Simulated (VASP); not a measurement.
The system is Be.

```xyz
2
Lattice="0.0000 2.1134 2.1134 2.1134 0.0000 2.1134 2.1134 2.1134 0.0000" Properties=species:S:1:pos:R:3 pbc="T T T"
Be   -0.5283   -0.5283   -0.5283
Be    0.5283    0.5283    0.5283
```

This isn't the form of Be at room conditions, which is hcp.

- Program: VASP 6.6.1
- Task: relaxation of cell and atoms
- Functional: LDA
- Potentials or basis: VASP PAW LDA potentials, release 64 (Be)
- Cutoff: 600 eV
- k mesh: 15 × 15 × 15
- Occupations: fermi-dirac, width 0.08 eV
- Spin: no spin polarisation

At the start: pressure 37.0 GPa; volume 9.44 Å³/atom.

Question: Where does the relaxation end?

Answer: Over 7 steps the energy falls by 399.3 meV/atom and the volume is 14.07 Å³/atom (+49.1 %); space group Fd-3m (No. 227, to 0.1 Å) before and after.

The path:
| step | energy change (eV) | largest force (eV/Å) | pressure (GPa) | volume (Å³) |
| --- | --- | --- | --- | --- |
| 1 | 0.0000 | 0.0000 | 36.97 | 18.88 |
| 2 | -0.7553 | 0.0000 | 5.60 | 25.47 |
| 3 | -0.7955 | 0.0000 | 1.35 | 27.39 |
| 4 | -0.7986 | 0.0000 | 0.11 | 28.08 |
| 5 | -0.7985 | 0.0000 | -0.25 | 28.29 |
| 6 | -0.7986 | 0.0000 | -0.09 | 28.19 |
| 7 | -0.7986 | 0.0000 | 0.00 | 28.14 |

Final structure:
```yaml
crystal:
  lattice:
    - [0.00000, 2.41418, 2.41418]
    - [2.41418, 0.00000, 2.41418]
    - [2.41418, 2.41418, 0.00000]
  atoms:
    - { symbol: Be, position: [0.87500, 0.87500, 0.87500] }
    - { symbol: Be, position: [0.12500, 0.12500, 0.12500] }
```

Caveat: the volume moved by over 15 % at a fixed basis, so the end points are rough.

Time and hardware: the LDA cell relaxation behind this (2 atoms in its input) took 28 s (wall time) on one MPI rank of Intel Xeon (Emerald Rapids). The command was `mpirun -np 1 vasp_std > vasp.out`. The host was shared, so the time is rough.
